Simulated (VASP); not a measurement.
# GaCo (Pm-3m) in VASP: notebook

GaCo is run at these levels: PBE, PBEsol; tasks: single point.

All numbers are computed with VASP 6.6.1; they aren't measurements. Logs are shortened: lines on timing, memory, paths and dates and some standing lists are left out, and cuts for length are marked.

## 1. The cell of the first run

The structure is cubic, space group Pm-3m (No. 221). Conventional cell: a = 2.882 Å, b = 2.882 Å, c = 2.882 Å, α = 90.00°, β = 90.00°, γ = 90.00°. Within 3.3 Å of Ga (site symmetry m-3m) lie 8 Co at 2.50 Å and 6 Ga at 2.88 Å. Within 3.3 Å of Co (site symmetry m-3m) lie 8 Ga at 2.50 Å and 6 Co at 2.88 Å.

## 2. Single point, PBE, collinear spin

INCAR

```
SYSTEM = GaCo
PREC = Accurate
ENCUT = 520
EDIFF = 1E-6
ISMEAR = 0
SIGMA = 0.1
LREAL = .False.
LASPH = .True.
NELM = 150
ALGO = Normal
ISIF = 2
LWAVE = .False.
LCHARG = .True.
ISPIN = 2
MAGMOM = 0 0.12
LORBIT = 11
LMAXMIX = 4
GGA = PE
LELF = .True.
LVHAR = .True.
NBANDS = 22
```

KPOINTS

```
Automatic mesh
0
Gamma
  20 20 20
  0 0 0
```

POSCAR

```
GaCo
1.0
    2.8815790854      0.0000000000      0.0000000000
    0.0000000000      2.8815790854      0.0000000000
    0.0000000000      0.0000000000      2.8815790854
Ga Co
1 1
Direct
    0.5000000000      0.5000000000      0.5000000000
    0.0000000000      0.0000000000      0.0000000000
```

Potentials or basis: VASP PAW PBE potentials, release 64 (Ga_d, Co).

On the command line:

```bash
$ cat potpaw_PBE.64/Ga_d/POTCAR potpaw_PBE.64/Co/POTCAR > POTCAR
$ mpirun -np 1 vasp_std > vasp.out
```

OUTCAR:

```text
SYSTEM = GaCo
   PREC = Accurate
   ENCUT = 520
   EDIFF = 1E-6
   ISMEAR = 0
   LREAL = .False.
   LASPH = .True.
   NELM = 150
   ISIF = 2
   ISPIN = 2
   LORBIT = 11
   GGA = PE

 ion  position               nearest neighbor table
   1  0.500  0.500  0.500-   2 2.50   2 2.50   2 2.50   2 2.50   2 2.50   2 2.50   2 2.50   2 2.50

   2  0.000  0.000  0.000-   1 2.50   1 2.50   1 2.50   1 2.50   1 2.50   1 2.50   1 2.50   1 2.50

  LATTYP: Found a simple cubic cell.
 ALAT       =     2.8815790854

  Lattice vectors:

 A1 = (   2.8815790854,   0.0000000000,   0.0000000000)
 A2 = (   0.0000000000,   2.8815790854,   0.0000000000)
 A3 = (   0.0000000000,   0.0000000000,   2.8815790854)

Analysis of symmetry for initial positions (statically):
=====================================================================
 Subroutine PRICEL returns:
 Original cell was already a primitive cell.

 Routine SETGRP: Setting up the symmetry group for a
 simple cubic supercell.

 Subroutine GETGRP returns: Found 48 space group operations
 (whereof 48 operations were pure point group operations)
 out of a pool of 48 trial point group operations.

The static configuration has the point symmetry O_h .

Analysis of symmetry for dynamics (positions and initial velocities):
=====================================================================
 Subroutine PRICEL returns:
 Original cell was already a primitive cell.

 Routine SETGRP: Setting up the symmetry group for a
 simple cubic supercell.

 Subroutine GETGRP returns: Found 48 space group operations
 (whereof 48 operations were pure point group operations)
 out of a pool of 48 trial point group operations.

The dynamic configuration has the point symmetry O_h .

Analysis of structural, dynamic, and magnetic symmetry:
=====================================================================
 Subroutine PRICEL returns:
 Original cell was already a primitive cell.

 Routine SETGRP: Setting up the symmetry group for a
 simple cubic supercell.

 Subroutine GETGRP returns: Found 48 space group operations
 (whereof 48 operations were pure point group operations)
 out of a pool of 48 trial point group operations.

The overall configuration has the point symmetry O_h .

 Subroutine INISYM returns: Found 48 space group operations
 (whereof 48 operations are pure point group operations),
 and found     1 'primitive' translations

----------------------------------------------------------------------------------------

                                     Primitive cell

  volume of cell :      23.9272

  direct lattice vectors                    reciprocal lattice vectors
     2.881579085  0.000000000  0.000000000     0.347031947  0.000000000  0.000000000
     0.000000000  2.881579085  0.000000000     0.000000000  0.347031947  0.000000000
     0.000000000  0.000000000  2.881579085     0.000000000  0.000000000  0.347031947

  length of vectors
     2.881579085  2.881579085  2.881579085     0.347031947  0.347031947  0.347031947

  position of ions in fractional coordinates (direct lattice)
     0.500000000  0.500000000  0.500000000
     0.000000000  0.000000000  0.000000000

  ion indices of the primitive-cell ions
   primitive index   ion index
                 1           1
                 2           2

----------------------------------------------------------------------------------------

 KPOINTS: Automatic mesh

Automatic generation of k-mesh.
 Grid dimensions read from file:
 generate k-points for:   20   20   20

 Generating k-lattice:

  Cartesian coordinates                     Fractional coordinates (reciprocal lattice)
     0.017351597  0.000000000  0.000000000     0.050000000  0.000000000  0.000000000
     0.000000000  0.017351597  0.000000000     0.000000000  0.050000000  0.000000000
     0.000000000  0.000000000  0.017351597     0.000000000  0.000000000  0.050000000

  Length of vectors
     0.017351597  0.017351597  0.017351597

  Shift w.r.t. Gamma in fractional coordinates (k-lattice)
     0.000000000  0.000000000  0.000000000

 Subroutine IBZKPT returns following result:
 ===========================================

 Found    286 irreducible k-points:

 Following reciprocal coordinates:
            Coordinates               Weight
  0.000000  0.000000  0.000000      1.000000
  0.050000  0.000000  0.000000      6.000000
  0.100000  0.000000  0.000000      6.000000
  0.150000  0.000000  0.000000      6.000000
  0.200000  0.000000  0.000000      6.000000
  0.250000  0.000000  0.000000      6.000000
[... 16 lines left out ...]
  0.150000  0.100000  0.000000     24.000000
  0.200000  0.100000  0.000000     24.000000
 [... further k-points ...]
   k-points           NKPTS =    286   k-points in BZ     NKDIM =    286   number of bands    NBANDS=     22
   number of dos      NEDOS =    301   number of ions     NIONS =      2
   total plane-waves  NPLWV =  13824
   dimension x,y,z NGX =    24 NGY =   24 NGZ =   24
   dimension x,y,z NGXF=    48 NGYF=   48 NGZF=   48
   ions per type =               1   1
   NGX,Y,Z   is equivalent  to a cutoff of  13.85, 13.85, 13.85 a.u.
   NGXF,Y,Z  is equivalent  to a cutoff of  27.69, 27.69, 27.69 a.u.
 SYSTEM =  GaCo
   PREC   = accura    normal or accurate (medium, high low for compatibility)
   ISTART =      0    job   : 0-new  1-cont  2-samecut
   ICHARG =      2    charge: 1-file 2-atom 10-const
   ISPIN  =      2    spin polarized calculation?
   LNONCOLLINEAR =      F non collinear calculations
   LSORBIT =      F    spin-orbit coupling
   LASPH  =      T    aspherical Exc in radial PAW
   ENCUT  =  520.0 eV  38.22 Ry    6.18 a.u.   5.36  5.36  5.36*2*pi/ulx,y,z
   NELM   =    150;   NELMIN=  2; NELMDL= -5     # of ELM steps
   EDIFF  = 0.1E-05   stopping-criterion for ELM
   LREAL  =      F    real-space projection
   EDIFFG = 0.1E-04   stopping-criterion for IOM
   NSW    =      0    number of steps for IOM
   IBRION =     -1    ionic relax: 0-MD 1-quasi-New 2-CG
   NFREE  =      0    steps in history (QN), initial steepest desc. (CG)
   ISIF   =      2    stress and relaxation
   ISYM   =      2    0-nonsym 1-usesym 2-fastsym
   POTIM  = 0.5000    time-step for ionic-motion
   TEBEG  =    0.0;   TEEND  =   0.0 temperature during run
   PSTRESS=    0.0 pullay stress
   NELECT =      22.0000    total number of electrons
   NUPDOWN=      -1.0000    fix difference up-down
   EMIN   =  10.00;   EMAX   =-10.00  energy-range for DOS
   EFERMI =   0.00;   METHOD = LEGACY
   ISMEAR =     0;   SIGMA  =   0.10  broadening in eV -4-tet -1-fermi 0-gaus
   EFERMI_NEDOS =   21; number of points for ismear=-14 and -15
   IALGO  =     38    algorithm
   IMIX   =      4    mixing-type and parameters
     AMIX     =   0.40;   BMIX     =  1.00
     AMIX_MAG =   1.60;   BMIX_MAG =  1.00
  volume/ion in A,a.u.               =      11.96        80.73
  Fermi-wavevector in a.u.,A,eV,Ry     =   1.591910  3.008274 34.479578  2.534177
  Thomas-Fermi vector in A             =   2.690377
   LORBIT       =     11    0 simple, 1 ext, 2 COOP (PROOUT), +10 PAW based schemes
   GGA     = PE    functional components
   LHFCALC =     F    Hartree Fock is set to
   AEXX    =    0.0000 exact exchange contribution
   IVDW    =     0    specifies the selected vdW correction
   LEPSILON=     F    determine dielectric tensor
   LRPA    =     F    only Hartree local field effects (RPA)
 spin polarized calculation
 Gauss-broadening in eV      SIGMA  =   0.10
  energy-cutoff  :      520.00
  volume of cell :       23.93
 maximum number of plane-waves:       661
 NGX is ok and might be reduce to    24

 number of electron      22.0000019 magnetization       0.0331948

 Free energy of the ion-electron system (eV)
  ---------------------------------------------------
  ext. energy  EPLUGINS =         0.00000000
  ---------------------------------------------------
  free energy    TOTEN  =       -10.48134111 eV

  energy without entropy =      -10.47485366  energy(sigma->0) =      -10.47809738

 E-fermi :   9.7513     XC(G=0): -13.1681

 val. band max:        9.7493898550   @ k =   0.5000   0.3500   0.2500
 cond. band min:       9.7541056552   @ k =   0.4000   0.4000   0.0500
 fundamental gap:      0.0047158001
 Fermi energy:         9.7513363466

 spin component 1

 k-point     1 :       0.0000    0.0000    0.0000
  band No.  band energies     occupation
      1      -5.4314      1.00000
      2      -5.4314      1.00000
      3      -5.0885      1.00000
      4      -5.0885      1.00000
      5      -5.0885      1.00000
      6      -2.3073      1.00000
[... 14 lines left out ...]
     21      34.9737      0.00000
     22      34.9737      0.00000
[... 552 lines left out ...]
  band No.  band energies     occupation
      1      -5.3950      1.00000
      2      -5.3261      1.00000
      3      -5.1375      1.00000
      4      -5.1222      1.00000
      5      -5.0908      1.00000
      6      -1.3682      1.00000
[... 14 lines left out ...]
     21      32.3643      0.00000
     22      32.4059      0.00000

 [... further k-points ...]

 spin component 2

 k-point     1 :       0.0000    0.0000    0.0000
  band No.  band energies     occupation
      1      -5.4321      1.00000
      2      -5.4321      1.00000
      3      -5.0892      1.00000
      4      -5.0892      1.00000
      5      -5.0892      1.00000
      6      -2.3100      1.00000
[... 14 lines left out ...]
     21      34.9801      0.00000
     22      34.9801      0.00000
[... 552 lines left out ...]
  band No.  band energies     occupation
      1      -5.3958      1.00000
      2      -5.3268      1.00000
      3      -5.1383      1.00000
      4      -5.1229      1.00000
      5      -5.0915      1.00000
      6      -1.3709      1.00000
[... 14 lines left out ...]
     21      32.3630      0.00000
     22      32.4081      0.00000

 [... further k-points ...]

------------------------ aborting loop because EDIFF is reached ----------------------------------------

  FORCE on cell =-STRESS in cart. coord.  units (eV):
  Direction    XX          YY          ZZ          XY          YZ          ZX
  --------------------------------------------------------------------------------------
  -------------------------------------------------------------------------------------
  Total        0.0333757      0.0333757      0.0333757     -0.0000000      0.0000000      0.0000000
  in kB        2.2348565      2.2348565      2.2348565     -0.0000000      0.0000000      0.0000000
  external PRESSURE =       2.2348565 kB  Pullay stress =       0.0000000 kB

 VOLUME and BASIS-vectors are now :
 -----------------------------------------------------------------------------
  energy-cutoff  :      520.00
  volume of cell :       23.93
      direct lattice vectors                 reciprocal lattice vectors
     2.881579085  0.000000000  0.000000000     0.347031947  0.000000000  0.000000000
     0.000000000  2.881579085  0.000000000     0.000000000  0.347031947  0.000000000
     0.000000000  0.000000000  2.881579085     0.000000000  0.000000000  0.347031947

 POSITION                                       TOTAL-FORCE (eV/Angst)
 -----------------------------------------------------------------------------------
      1.44079      1.44079      1.44079         0.000000      0.000000      0.000000
      0.00000      0.00000      0.00000         0.000000      0.000000      0.000000
 -----------------------------------------------------------------------------------
    total drift:                                0.000000      0.000000     -0.000000

  FREE ENERGIE OF THE ION-ELECTRON SYSTEM (eV)
  ---------------------------------------------------
  free  energy   TOTEN  =       -10.4813411064 eV

  energy  without entropy=      -10.4748536553  energy(sigma->0) =      -10.47809738

 total charge

# of ion       s       p       d       tot
------------------------------------------
    1        0.847   0.883  10.051  11.780
    2        0.386   0.450   7.511   8.347
--------------------------------------------------
tot          1.232   1.333  17.562  20.127

 magnetization (x)

# of ion       s       p       d       tot
------------------------------------------
    1       -0.000  -0.001  -0.001  -0.002
    2        0.000  -0.001   0.038   0.038
--------------------------------------------------
tot         -0.000  -0.002   0.037   0.036
```

Run time: 2 min. Hardware: 1 thread of AMD EPYC 9R45 (Zen 5), shared host; peak memory 0.31 GiB.

Results:

```
Free energy                                           : -10.4813 eV
Pressure                                              : 0.2 GPa
Band gap on the k mesh                                : zero (filled and empty bands overlap)
Net moment                                            : 0.03 μB per cell
Site moments                                          : Ga -0.00; Co +0.04 μB
Valence electrons inside the program's atomic spheres : Ga 11.78; Co 8.35
```

## 3. Single point, PBEsol, collinear spin

INCAR

```
PREC     = Accurate       # precision mode
ENCUT    = 520            # plane-wave cutoff, eV
EDIFF    = 1E-6           # SCF threshold, eV
ISMEAR   = 0              # smearing method
SIGMA    = 0.1            # smearing width, eV
LREAL    = F              # projectors in reciprocal space
LASPH    = T              # aspherical terms in the spheres
NELM     = 150            # most SCF steps
ALGO     = Normal         # electronic algorithm
ISIF     = 2              # what is computed and relaxed
LWAVE    = F              # write WAVECAR
LCHARG   = F              # write CHGCAR
ISPIN    = 2              # spin polarisation
MAGMOM   = 0 0.12         # initial moments
LORBIT   = 11             # projections on sites
LMAXMIX  = 4              # l up to which the mixer works
GGA      = PS             # functional
NBANDS   = 22             # bands
```

KPOINTS

```
regular mesh
0
Gamma
  20 20 20
```

POSCAR is that of step 2.

Potentials or basis: VASP PAW PBE potentials, release 64 (Ga_d, Co).

On the command line:

```bash
$ cat potpaw_PBE.64/Ga_d/POTCAR potpaw_PBE.64/Co/POTCAR > POTCAR
$ mpirun -np 1 vasp_std > vasp.out
```

OUTCAR:

```text
PREC = Accurate
   ENCUT = 520
   EDIFF = 1E-6
   ISMEAR = 0
   LREAL = F
   LASPH = T
   NELM = 150
   ISIF = 2
   ISPIN = 2
   LORBIT = 11
   GGA = PS

 ion  position               nearest neighbor table
   1  0.500  0.500  0.500-   2 2.50   2 2.50   2 2.50   2 2.50   2 2.50   2 2.50   2 2.50   2 2.50

   2  0.000  0.000  0.000-   1 2.50   1 2.50   1 2.50   1 2.50   1 2.50   1 2.50   1 2.50   1 2.50

  LATTYP: Found a simple cubic cell.
 ALAT       =     2.8815790854

  Lattice vectors:

 A1 = (   2.8815790854,   0.0000000000,   0.0000000000)
 A2 = (   0.0000000000,   2.8815790854,   0.0000000000)
 A3 = (   0.0000000000,   0.0000000000,   2.8815790854)

Analysis of symmetry for initial positions (statically):
=====================================================================
 Subroutine PRICEL returns:
 Original cell was already a primitive cell.

 Routine SETGRP: Setting up the symmetry group for a
 simple cubic supercell.

[... 798 lines left out ...]
      3      -5.1823      1.00000
      4      -5.1823      1.00000
      5      -5.1823      1.00000
      6      -2.5056      1.00000
[... 589 lines left out ...]
     21      32.1646      0.00000
     22      32.1997      0.00000

 [... further k-points ...]

------------------------ aborting loop because EDIFF is reached ----------------------------------------

  FORCE on cell =-STRESS in cart. coord.  units (eV):
  Direction    XX          YY          ZZ          XY          YZ          ZX
  --------------------------------------------------------------------------------------
  -------------------------------------------------------------------------------------
  Total       -1.1606907     -1.1606907     -1.1606907     -0.0000000      0.0000000      0.0000000
  in kB      -77.7204771    -77.7204771    -77.7204771     -0.0000000      0.0000000      0.0000000
  external PRESSURE =     -77.7204771 kB  Pullay stress =       0.0000000 kB

 VOLUME and BASIS-vectors are now :
 -----------------------------------------------------------------------------
  energy-cutoff  :      520.00
  volume of cell :       23.93
      direct lattice vectors                 reciprocal lattice vectors
     2.881579085  0.000000000  0.000000000     0.347031947  0.000000000  0.000000000
     0.000000000  2.881579085  0.000000000     0.000000000  0.347031947  0.000000000
     0.000000000  0.000000000  2.881579085     0.000000000  0.000000000  0.347031947

 POSITION                                       TOTAL-FORCE (eV/Angst)
 -----------------------------------------------------------------------------------
      1.44079      1.44079      1.44079         0.000000      0.000000      0.000000
      0.00000      0.00000      0.00000         0.000000      0.000000      0.000000
 -----------------------------------------------------------------------------------
    total drift:                                0.000000      0.000000     -0.000000

  FREE ENERGIE OF THE ION-ELECTRON SYSTEM (eV)
  ---------------------------------------------------
  free  energy   TOTEN  =       -11.7512135115 eV

  energy  without entropy=      -11.7445694368  energy(sigma->0) =      -11.74789147

 total charge

# of ion       s       p       d       tot
------------------------------------------
    1        0.847   0.885  10.051  11.783
    2        0.386   0.451   7.507   8.344
--------------------------------------------------
tot          1.234   1.336  17.558  20.128

 magnetization (x)

# of ion       s       p       d       tot
------------------------------------------
    1       -0.000  -0.000  -0.000  -0.001
    2        0.000  -0.000   0.016   0.016
--------------------------------------------------
tot         -0.000  -0.001   0.015   0.015
```

stdout:

```text
POSCAR found type information on POSCAR GaCo
 POSCAR found :  2 types and       2 ions
 scaLAPACK will be used
 -----------------------------------------------------------------------------
|                                                                             |
|                                                                             |
|     You enforced a specific xc type in the INCAR file but a different       |
|     I HOPE YOU KNOW WHAT YOU ARE DOING!                                     |
|                                                                             |
 -----------------------------------------------------------------------------

 LDA part: xc-table for (Slater+PW92), standard interpolation
 POSCAR, INCAR and KPOINTS ok, starting setup
 FFT: planning ... GRIDC
 FFT: planning ... GRID_SOFT
 FFT: planning ... GRID
 WAVECAR not read
 entering main loop
```

Run time: 2.1 min. Hardware: 1 thread of AMD EPYC 9R45 (Zen 5), shared host; peak memory 0.3 GiB.

Results:

```
Free energy                                           : -11.7512 eV
Pressure                                              : -7.8 GPa
Band gap on the k mesh                                : zero (filled and empty bands overlap)
Net moment                                            : 0.01 μB per cell
Valence electrons inside the program's atomic spheres : Ga 11.78; Co 8.34
```

Caveat: the cell stands under tension; the PAW data sets were made with another functional, which shifts forces and pressure a little.
